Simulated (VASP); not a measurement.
BeZn3Te4:

```xyz
8
Lattice="-2.8719 2.8719 5.7437 2.8719 -2.8719 5.7437 2.8719 2.8719 -5.7437" Properties=species:S:1:pos:R:3 pbc="T T T"
Be    0.0000    0.0000    5.7437
Zn    0.0000    0.0000    0.0000
Zn    2.8719    0.0000    2.8719
Zn    0.0000    2.8719    2.8719
Te    1.4359    1.4359    7.1797
Te    1.4359    1.4359    1.4359
Te    1.4359   -1.4359    4.3078
Te   -1.4359    1.4359    4.3078
```

| Property | Result |
| --- | --- |
| Program | VASP 6.6.1 |
| Task | relaxation of cell and atoms |
| Functional | PBE |
| Potentials or basis | VASP PAW PBE potentials, release 64 (Be, Zn, Te) |
| Cutoff | 600 eV |
| k mesh | 4 × 4 × 4 |
| Occupations | gaussian, width 0.1 eV |
| Spin | no spin polarisation |

At the start: pressure 11.4 GPa; volume 23.69 Å³/atom.

**Question.** How do energy, volume and symmetry change on relaxing?

**Answer.** Over 7 steps the energy falls by 169.7 meV/atom and the volume is 27.75 Å³/atom (+17.2 %); space group I-42m (No. 121, to 0.1 Å) before and after.

The path:
```csv
step,energy change (eV),largest force (eV/Å),pressure (GPa),volume (Å³)
1,0.0000,1.5283,11.42,189.49
2,-1.1168,0.4010,-2.96,239.64
3,-1.2411,0.6091,-0.48,225.09
4,-1.3053,0.4265,-0.27,223.41
5,-1.3563,0.0625,0.28,220.17
6,-1.3563,0.0657,0.26,220.27
7,-1.3580,0.0311,-0.11,222.01
```

Final structure:
```yaml
crystal:
  lattice:
    - [-3.02879, 3.02879, 6.05022]
    - [3.02879, -3.02879, 6.05022]
    - [3.02879, 3.02879, -6.05022]
  atoms:
    - { symbol: Be, position: [0.50000, 0.50000, 0.00000] }
    - { symbol: Zn, position: [0.00000, 0.00000, 0.00000] }
    - { symbol: Zn, position: [0.25000, 0.75000, 0.50000] }
    - { symbol: Zn, position: [0.75000, 0.25000, 0.50000] }
    - { symbol: Te, position: [0.85433, 0.85433, 0.47094] }
    - { symbol: Te, position: [0.38339, 0.38339, 0.52906] }
    - { symbol: Te, position: [0.14567, 0.61661, 0.00000] }
    - { symbol: Te, position: [0.61661, 0.14567, 0.00000] }
```

Caveat: the volume moved by over 15 % at a fixed basis, so the end points are rough.

Cost: the PBE cell relaxation behind this (8 atoms in its input) took 11 min of wall time on one MPI rank of virtual AMD Turin. Launch command: `mpirun -np 1 vasp_std > vasp.out`. The host was shared with other jobs, which can slow a run.
